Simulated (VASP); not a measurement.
A run of VASP 6.6.1:

File POSCAR:

```
LaGaO3
1.0
    3.9134560000      0.0000000000      0.0000000000
    0.0000000000      3.9134560000      0.0000000000
    0.0000000000      0.0000000000      3.9134560000
La Ga O
1 1 3
Direct
    0.5000000000      0.5000000000      0.5000000000
    0.0000000000      0.0000000000      0.0000000000
    0.0000000000      0.5000000000      0.0000000000
    0.0000000000      0.0000000000      0.5000000000
    0.5000000000      0.0000000000      0.0000000000
```

The input INCAR.step1:

```
PREC = Accurate ; ENCUT = 660
ISMEAR = 0 ; SIGMA = 0.02
LREAL = F ; LASPH = T
NELM = 200 ; NBANDS = 29
GGA = PE ; ALGO = Normal
EDIFF = 1E-5 ; LWAVE = T
LCHARG = F ; GGA_COMPAT = F
LMAXMIX = 6
```

INCAR.step2

```
PREC = Accurate ; ENCUT = 660
EDIFF = 1E-6 ; ISMEAR = 0
SIGMA = 0.02 ; LREAL = F
LASPH = T ; NELM = 200
ALGO = Normal ; ISIF = 2
LWAVE = F ; LCHARG = F
METAGGA = R2SCAN ; LMIXTAU = T
NBANDS = 29 ; ISTART = 1
GGA_COMPAT = F ; LMAXMIX = 6
```

Contents of KPOINTS:

```
regular mesh
0
Gamma
  5 5 5
```

Potentials or basis: VASP PAW PBE potentials, release 64 (La, Ga_d, O).

The run is started by

```bash
$ cat potpaw_PBE.64/La/POTCAR potpaw_PBE.64/Ga_d/POTCAR potpaw_PBE.64/O/POTCAR > POTCAR
$ cp INCAR.step1 INCAR
$ mpirun -np 1 vasp_std > vasp.out
$ cp INCAR.step2 INCAR
$ mpirun -np 1 vasp_std > vasp.out
```

Hardware: 1 thread of Intel Xeon 8481C (shared host).

Estimate the wall time of this run.

It took 4 min on 1 thread of Intel Xeon 8481C, on a shared host, peak memory 0.24 GiB. Counts: k points 10.
